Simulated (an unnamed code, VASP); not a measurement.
SiGe in VASP and in the unnamed code

Contents of INCAR:

```
PREC = Accurate
ENCUT = 410
EDIFF = 1E-6
ISMEAR = 0
SIGMA = 0.1
LREAL = False
LASPH = True
NELM = 120
ALGO = Normal
ISIF = 2
LWAVE = False
LCHARG = True
LDIPOL = True
IDIPOL = 3
DIPOL = 0.5 0.5 0.500
GGA = PE
IVDW = 12
LELF = True
LVHAR = True
LVACPOTAV = True
NBANDS = 16
GGA_COMPAT = False
NELMDL = -8
```

The input KPOINTS:

```
Automatic mesh
0
Gamma
  12 12 1
```

The input POSCAR:

```
SiGe
1.0
    3.9260000000      0.0000000000      0.0000000000
   -1.9630000000      3.4000157353      0.0000000000
    0.0000000000      0.0000000000     28.0000000000
Si Ge
1 1
Direct
    0.3333333333      0.6666666667      0.5101964286
    0.6666666667      0.3333333333      0.4898035714
```

Input for the unnamed code:

```yaml
crystal:
  lattice:
    - [3.926, 0.0, 0.0]
    - [-1.963, 3.4000157353, 0.0]
    - [0.0, 0.0, 28.0]
  atoms:
    - { symbol: Si, position: [0.3333333333, 0.6666666667, 0.5101964286] }
    - { symbol: Ge, position: [0.6666666667, 0.3333333333, 0.4898035714] }
  periodic: [true, true, false]
basis:
  ecutwfc: 420
kpoints:
  mp_grid: { grid: [12, 12, 1] }
hamiltonian:
  xc: pbe
  dispersion: d3bj
scf:
  occupations: { method: gaussian, width: 0.1 }
output:
  forces: true
  stress: true
  eigenvalues: true
```

Alike in both runs: task single point; functional PBE; dispersion D3(BJ); k mesh 12 × 12 × 1; occupations gaussian, width 0.1 eV; no spin polarisation.

|  | VASP | unnamed code |
| --- | --- | --- |
| version | VASP 6.6.1 | unnamed code |
| potentials or method | VASP PAW PBE potentials, release 64 (Si, Ge_d) | scalar-relativistic, plane waves, PAW |
| plane-wave cutoff (eV) | 410 | 420 |
| valence electrons in the cell | 18 | 18 |

VASP gave:

```
least direct gap on the mesh (eV)  : 0.00
rms of the force components (eV/Å) : 0.019
```

Q: Estimate the unnamed code's values.

A: Least direct gap on the mesh (eV): 0.01; rms of the force components (eV/Å): 0.023.

Atom by atom the forces differ by 0.005 eV/Å (rms over components).

Time and hardware:

|  | VASP | unnamed code |
| --- | --- | --- |
| wall time | not given | 8.9 s |
| run on | 1 core | 1 thread |
| processor | Intel Xeon 8481C | Arm Neoverse V1 |
| launch command | `mpirun -np 1 vasp_std > vasp.out` | `dft run input.yaml --threads 1 --pin off --max-ram 3072MiB --backend cpu --events-out ev --progress --plain --runs-dir out` |

Each time is that of a single run on a host shared with other jobs, which can slow it. A run may also have computed things that aren't shown. The unnamed code was a development build. These times show the scale of the cost.
